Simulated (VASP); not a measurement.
ZnSe: single point with PBE+D3(BJ)

ZnSe, a slab with vacuum:

```
Zn Se
1.0
     3.81100    0.00000    0.00000
    -1.90550    3.30042    0.00000
     0.00000    0.00000   28.00000
Zn Se
1 1
Direct
  0.33333 0.66667 0.50255
  0.66667 0.33333 0.49745
```

* Program: VASP 6.6.1
* Task: single point
* Functional: PBE
* Dispersion: D3(BJ)
* Potentials or basis: VASP PAW PBE potentials, release 64 (Zn, Se)
* Cutoff: 400 eV
* k mesh: 9 × 9 × 1
* Occupations: gaussian, width 0.02 eV
* Spin: no spin polarisation
* Dipole correction: yes
* Further INCAR settings: ALGO = Normal; EDIFF = 1e-06; NBANDS = 16; NELMDL = -8

The largest force is 0.261 eV/Å. The band gap on the k mesh is 2.58 eV and the dispersion energy per atom is -0.158 eV.

Forces on the atoms (eV/Å):
```
Zn   0.000  0.000  0.261
Se   0.000  0.000 -0.261
```

Levels at points of the mesh, in eV from the valence-band top:
```
           k point  band 5  band 6  band 7  band 8  band 9  band 10  band 11  band 12  band 13  band 14
(0.00, 0.00, 0.00)   -6.45   -6.31   -2.40    0.00    0.00     2.58     4.77     5.24     5.46     5.90
```

Run time: 77 s on 1 thread of Intel(R) Xeon(R) Processor (Emerald Rapids) (shared host), peak memory 0.37 GiB.
